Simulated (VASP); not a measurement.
# Sr2PrF3 (P4/mmm) in VASP: single point with PBE

Aim: the single point of Sr2PrF3 with PBE.

Program: VASP 6.6.1. These are calculated values, not measurements. Logs are shortened: lines on timing, memory, paths and dates and some standing lists are left out, and cuts for length are marked.

### Step 1. The cell of the first run

Symmetry: P4/mmm, No. 123, tetragonal system. Conventional cell: a = 3.603 Å, b = 3.603 Å, c = 11.678 Å, α = 90.00°, β = 90.00°, γ = 90.00°. Sr (site symmetry 4mm) has 5 F at 2.28 to 2.55 Å within 3.0 Å. Within 4.7 Å of Pr (site symmetry 4/mmm) lie 4 Pr at 3.60 Å and 2 F at 3.63 Å and 8 Sr at 4.37 Å. F (site symmetry 4mm) has 4 Sr at 2.55 Å and 4 F at 3.38 Å within 3.4 Å. Within 3.0 Å of F (site symmetry 4/mmm) lie 2 Sr at 2.28 Å.

### Step 2. Single point, PBE

Input file POSCAR:

```
Sr2PrF3
1.0
    3.6030807316      0.0000000000      0.0000000000
    0.0000000000      3.6030807316      0.0000000000
    0.0000000000      0.0000000000     11.6778071537
Sr Pr F
2 1 3
Direct
    0.5000000000      0.5000000000      0.6956308910
    0.5000000000      0.5000000000      0.3043691090
    0.0000000000      0.0000000000      0.0000000000
    0.0000000000      0.0000000000      0.6895684449
    0.0000000000      0.0000000000      0.3104315551
    0.5000000000      0.5000000000      0.5000000000
```

Input file INCAR.step1:

```
SYSTEM = Sr2PrF3
PREC = Accurate
ENCUT = 520
EDIFF = 1E-6
ISMEAR = 0
SIGMA = 0.1
LREAL = .FALSE.
LASPH = .TRUE.
NELM = 200
ALGO = Normal
ISIF = 2
LWAVE = .FALSE.
LCHARG = .TRUE.
LMAXMIX = 6
GGA = PE
NBANDS = 35
GGA_COMPAT = .FALSE.
NEDOS = 2001
LORBIT = 11
```

Input file KPOINTS.step1:

```
regular mesh
0
G
  10 10 4
  0 0 0
```

Input file INCAR.step2:

```
SYSTEM = Sr2PrF3
PREC = Accurate
ENCUT = 520
EDIFF = 1E-6
ISMEAR = -5
SIGMA = 0.1
LREAL = .FALSE.
LASPH = .TRUE.
NELM = 200
ALGO = Normal
ISIF = 2
LWAVE = .FALSE.
LCHARG = .FALSE.
LMAXMIX = 6
GGA = PE
LORBIT = 11
NEDOS = 1001
ICHARG = 11
GGA_COMPAT = .FALSE.
```

Input file KPOINTS.step2:

```
regular mesh
0
G
  15 15 6
  0 0 0
```

Potentials or basis: VASP PAW PBE potentials, release 64 (Sr_sv, Pr_3, F), 4f in core.

Started as:

```sh
> cat potpaw_PBE.64/Sr_sv/POTCAR potpaw_PBE.64/Pr_3/POTCAR potpaw_PBE.64/F/POTCAR > POTCAR
> cp INCAR.step1 INCAR
> cp KPOINTS.step1 KPOINTS
> mpirun -np 1 vasp_std > vasp.out
> cp INCAR.step2 INCAR
> cp KPOINTS.step2 KPOINTS
> mpirun -np 1 vasp_std > vasp.out
```

OUTCAR:

```text
SYSTEM = Sr2PrF3
   PREC = Accurate
   ENCUT = 520
   EDIFF = 1E-6
   ISMEAR = -5
   LREAL = .FALSE.
   LASPH = .TRUE.
   NELM = 200
   ISIF = 2
   GGA = PE
   LORBIT = 11
   ICHARG = 11

 ion  position               nearest neighbor table
   1  0.500  0.500  0.696-   6 2.28   4 2.55   4 2.55   4 2.55   4 2.55   3 4.37   3 4.37   3 4.37
                             3 4.37   2 4.57
   2  0.500  0.500  0.304-   6 2.28   5 2.55   5 2.55   5 2.55   5 2.55   3 4.37   3 4.37   3 4.37
                             3 4.37   1 4.57
   3  0.000  0.000  0.000-   1 4.37   2 4.37   1 4.37   2 4.37   1 4.37   2 4.37   1 4.37   2 4.37

   4  0.000  0.000  0.690-   1 2.55   1 2.55   1 2.55   1 2.55
   5  0.000  0.000  0.310-   2 2.55   2 2.55   2 2.55   2 2.55
   6  0.500  0.500  0.500-   1 2.28   2 2.28

  LATTYP: Found a simple tetragonal cell.
 ALAT       =     3.6030807316
 C/A-ratio  =     3.2410617534

  Lattice vectors:

 A1 = (   3.6030807316,   0.0000000000,   0.0000000000)
 A2 = (   0.0000000000,   3.6030807316,   0.0000000000)
 A3 = (   0.0000000000,   0.0000000000,  11.6778071537)

Analysis of symmetry for initial positions (statically):
=====================================================================
 Subroutine PRICEL returns:
 Original cell was already a primitive cell.

 Routine SETGRP: Setting up the symmetry group for a
 simple tetragonal supercell.

 Subroutine GETGRP returns: Found 16 space group operations
 (whereof 16 operations were pure point group operations)
 out of a pool of 16 trial point group operations.

The static configuration has the point symmetry D_4h.

Analysis of symmetry for dynamics (positions and initial velocities):
=====================================================================
 Subroutine PRICEL returns:
 Original cell was already a primitive cell.

 Routine SETGRP: Setting up the symmetry group for a
 simple tetragonal supercell.

 Subroutine GETGRP returns: Found 16 space group operations
 (whereof 16 operations were pure point group operations)
 out of a pool of 16 trial point group operations.

The dynamic configuration has the point symmetry D_4h.

 Subroutine INISYM returns: Found 16 space group operations
 (whereof 16 operations are pure point group operations),
 and found     1 'primitive' translations

----------------------------------------------------------------------------------------

                                     Primitive cell

  volume of cell :     151.6035

  direct lattice vectors                    reciprocal lattice vectors
     3.603080732  0.000000000  0.000000000     0.277540270  0.000000000  0.000000000
     0.000000000  3.603080732  0.000000000     0.000000000  0.277540270  0.000000000
     0.000000000  0.000000000 11.677807154     0.000000000  0.000000000  0.085632515

  length of vectors
     3.603080732  3.603080732 11.677807154     0.277540270  0.277540270  0.085632515

  position of ions in fractional coordinates (direct lattice)
     0.500000000  0.500000000  0.695630891
     0.500000000  0.500000000  0.304369109
     0.000000000  0.000000000  0.000000000
     0.000000000  0.000000000  0.689568445
     0.000000000  0.000000000  0.310431555
     0.500000000  0.500000000  0.500000000

  ion indices of the primitive-cell ions
   primitive index   ion index
                 1           1
                 2           2
                 3           3
                 4           4
                 5           5
                 6           6

----------------------------------------------------------------------------------------

 KPOINTS: regular mesh

Automatic generation of k-mesh.
 Grid dimensions read from file:
 generate k-points for:   15   15    6

 Generating k-lattice:

  Cartesian coordinates                     Fractional coordinates (reciprocal lattice)
     0.018502685  0.000000000  0.000000000     0.066666667  0.000000000  0.000000000
     0.000000000  0.018502685  0.000000000     0.000000000  0.066666667  0.000000000
     0.000000000  0.000000000  0.014272086     0.000000000  0.000000000  0.166666667

  Length of vectors
     0.018502685  0.018502685  0.014272086

  Shift w.r.t. Gamma in fractional coordinates (k-lattice)
     0.000000000  0.000000000  0.000000000

 TETIRR: Found   2019 inequivalent tetrahedra from     8100

 Subroutine IBZKPT returns following result:
 ===========================================

 Found    144 irreducible k-points:

 Following reciprocal coordinates:
            Coordinates               Weight
  0.000000  0.000000  0.000000      1.000000
  0.066667  0.000000  0.000000      4.000000
  0.133333  0.000000  0.000000      4.000000
  0.200000  0.000000  0.000000      4.000000
  0.266667  0.000000  0.000000      4.000000
  0.333333  0.000000  0.000000      4.000000
[... 16 lines left out ...]
  0.266667  0.200000  0.000000      8.000000
  0.333333  0.200000  0.000000      8.000000
 [... further k-points ...]
   k-points           NKPTS =    144   k-points in BZ     NKDIM =    144   number of bands    NBANDS=     31
   number of dos      NEDOS =   1001   number of ions     NIONS =      6
   total plane-waves  NPLWV =  70560
   dimension x,y,z NGX =    28 NGY =   28 NGZ =   90
   dimension x,y,z NGXF=    56 NGYF=   56 NGZF=  180
   ions per type =               2   1   3
   NGX,Y,Z   is equivalent  to a cutoff of  12.92, 12.92, 12.81 a.u.
   NGXF,Y,Z  is equivalent  to a cutoff of  25.84, 25.84, 25.62 a.u.
 SYSTEM =  Sr2PrF3
   PREC   = accura    normal or accurate (medium, high low for compatibility)
   ISTART =      0    job   : 0-new  1-cont  2-samecut
   ICHARG =     11    charge: 1-file 2-atom 10-const
   ISPIN  =      1    spin polarized calculation?
   LNONCOLLINEAR =      F non collinear calculations
   LSORBIT =      F    spin-orbit coupling
   LASPH  =      T    aspherical Exc in radial PAW
   ENCUT  =  520.0 eV  38.22 Ry    6.18 a.u.   6.70  6.70 21.71*2*pi/ulx,y,z
   NELM   =    200;   NELMIN=  2; NELMDL=  0     # of ELM steps
   EDIFF  = 0.1E-05   stopping-criterion for ELM
   LREAL  =      F    real-space projection
   EDIFFG = 0.1E-04   stopping-criterion for IOM
   NSW    =      0    number of steps for IOM
   IBRION =     -1    ionic relax: 0-MD 1-quasi-New 2-CG
   NFREE  =      0    steps in history (QN), initial steepest desc. (CG)
   ISIF   =      2    stress and relaxation
   ISYM   =      2    0-nonsym 1-usesym 2-fastsym
   POTIM  = 0.5000    time-step for ionic-motion
   TEBEG  =    0.0;   TEEND  =   0.0 temperature during run
   PSTRESS=    0.0 pullay stress
   NELECT =      52.0000    total number of electrons
   NUPDOWN=      -1.0000    fix difference up-down
   EMIN   =  10.00;   EMAX   =-10.00  energy-range for DOS
   EFERMI =   0.00;   METHOD = LEGACY
   ISMEAR =    -5;   SIGMA  =   0.10  broadening in eV -4-tet -1-fermi 0-gaus
   EFERMI_NEDOS =   21; number of points for ismear=-14 and -15
   IALGO  =     38    algorithm
   IMIX   =      4    mixing-type and parameters
     AMIX     =   0.40;   BMIX     =  1.00
     AMIX_MAG =   1.60;   BMIX_MAG =  1.00
  volume/ion in A,a.u.               =      25.27       170.51
  Fermi-wavevector in a.u.,A,eV,Ry     =   1.145969  2.165567 17.867781  1.313245
  Thomas-Fermi vector in A             =   2.282655
   LORBIT       =     11    0 simple, 1 ext, 2 COOP (PROOUT), +10 PAW based schemes
   GGA     = PE    functional components
   LHFCALC =     F    Hartree Fock is set to
   AEXX    =    0.0000 exact exchange contribution
   IVDW    =     0    specifies the selected vdW correction
   LEPSILON=     F    determine dielectric tensor
   LRPA    =     F    only Hartree local field effects (RPA)
 non-spin polarized calculation
 Fermi weights with tetrahedron method with Bloechl corrections
  energy-cutoff  :      520.00
  volume of cell :      151.60
 maximum number of plane-waves:      4113
 NGX is ok and might be reduce to    28

 number of electron      52.0000021 magnetization

 Free energy of the ion-electron system (eV)
  ---------------------------------------------------
  ext. energy  EPLUGINS =         0.00000000
  ---------------------------------------------------
  free energy    TOTEN  =       -29.08313076 eV

  energy without entropy =      -29.08313076  energy(sigma->0) =      -29.08313076

 E-fermi :   2.5797     XC(G=0):  -8.4869

 val. band max:        2.5937633273   @ k =   0.4667   0.2000   0.5000
 cond. band min:       2.5706205252   @ k =   0.1333   0.0667   0.0000
 fundamental gap:     -0.0231428020
 Fermi energy:         2.5797014017

 k-point     1 :       0.0000    0.0000    0.0000
  band No.  band energies     occupation
      1     -34.2060      2.00000
      2     -33.6665      2.00000
      3     -33.6594      2.00000
      4     -22.5219      2.00000
      5     -22.5210      2.00000
      6     -21.4487      2.00000
[... 23 lines left out ...]
     30       3.6772      0.00000
     31       4.7234      0.00000

 k-point     2 :       0.0667    0.0000    0.0000
  band No.  band energies     occupation
      1     -34.2035      2.00000
      2     -33.6640      2.00000
      3     -33.6569      2.00000
      4     -22.5295      2.00000
      5     -22.5285      2.00000
      6     -21.4475      2.00000
[... 23 lines left out ...]
     30       3.7650      0.00000
     31       4.7982      0.00000

 k-point     3 :       0.1333    0.0000    0.0000
  band No.  band energies     occupation
      1     -34.1962      2.00000
      2     -33.6571      2.00000
      3     -33.6500      2.00000
      4     -22.5510      2.00000
      5     -22.5500      2.00000
      6     -21.4441      2.00000
[... 703 lines left out ...]
     30       5.0720      0.00000
     31       5.5519      0.00000

 k-point    24 :       0.3333    0.2000    0.0000
  band No.  band energies     occupation
      1     -34.1407      2.00000
      2     -33.6072      2.00000
      3     -33.6001      2.00000
      4     -22.6319      2.00000
      5     -22.6309      2.00000
      6     -21.4184      2.00000
[... 23 lines left out ...]
     30       5.1134      0.00000
     31       5.9534      0.00000

 [... further k-points ...]

------------------------ aborting loop because EDIFF is reached ----------------------------------------

  FORCE on cell =-STRESS in cart. coord.  units (eV):
  Direction    XX          YY          ZZ          XY          YZ          ZX
  --------------------------------------------------------------------------------------
  -------------------------------------------------------------------------------------
  Total        0.0806138      0.0806138      0.0616792      0.0000000     -0.0000000     -0.0000000
  in kB        0.8519432      0.8519432      0.6518385      0.0000000     -0.0000000     -0.0000000
  external PRESSURE =       0.7852417 kB  Pullay stress =       0.0000000 kB

 VOLUME and BASIS-vectors are now :
 -----------------------------------------------------------------------------
  energy-cutoff  :      520.00
  volume of cell :      151.60
      direct lattice vectors                 reciprocal lattice vectors
     3.603080732  0.000000000  0.000000000     0.277540270  0.000000000  0.000000000
     0.000000000  3.603080732  0.000000000     0.000000000  0.277540270  0.000000000
     0.000000000  0.000000000 11.677807154     0.000000000  0.000000000  0.085632515

 POSITION                                       TOTAL-FORCE (eV/Angst)
 -----------------------------------------------------------------------------------
      1.80154      1.80154      8.12344        -0.000000      0.000000      0.081260
      1.80154      1.80154      3.55436        -0.000000     -0.000000     -0.081260
      0.00000      0.00000      0.00000        -0.000000      0.000000      0.000000
      0.00000      0.00000      8.05265         0.000000     -0.000000     -0.001125
      0.00000      0.00000      3.62516        -0.000000     -0.000000      0.001125
      1.80154      1.80154      5.83890        -0.000000      0.000000      0.000000
 -----------------------------------------------------------------------------------
    total drift:                                0.000000      0.000000      0.000000

  FREE ENERGIE OF THE ION-ELECTRON SYSTEM (eV)
  ---------------------------------------------------
  free  energy   TOTEN  =       -29.0831307625 eV

  energy  without entropy=      -29.0831307625  energy(sigma->0) =      -29.08313076

 total charge

# of ion       s       p       d       tot
------------------------------------------
    1        2.015   5.789   0.181   7.985
    2        2.015   5.789   0.181   7.985
    3        2.118   5.720   0.814   8.653
    4        1.736   4.356   0.000   6.092
    5        1.736   4.356   0.000   6.092
    6        1.736   4.366   0.000   6.102
--------------------------------------------------
tot         11.356  30.375   1.176  42.907
```

It took 11 min on 1 thread of Intel Xeon Platinum 8488C (Sapphire Rapids), shared host; peak memory 0.7 GiB.

What came out:

- Valence electrons inside the program's atomic spheres: Sr 7.99; Pr 8.65; F 6.09, 6.10 (each value once)

Caveat: spin-orbit coupling is left out, which moves the levels of the heavy elements; the 4f electrons are frozen in the core, so they carry no moment and show no levels; the run has no spin polarisation. Spin polarisation is off, so any magnetic state and its effect on volume and gap are missing.
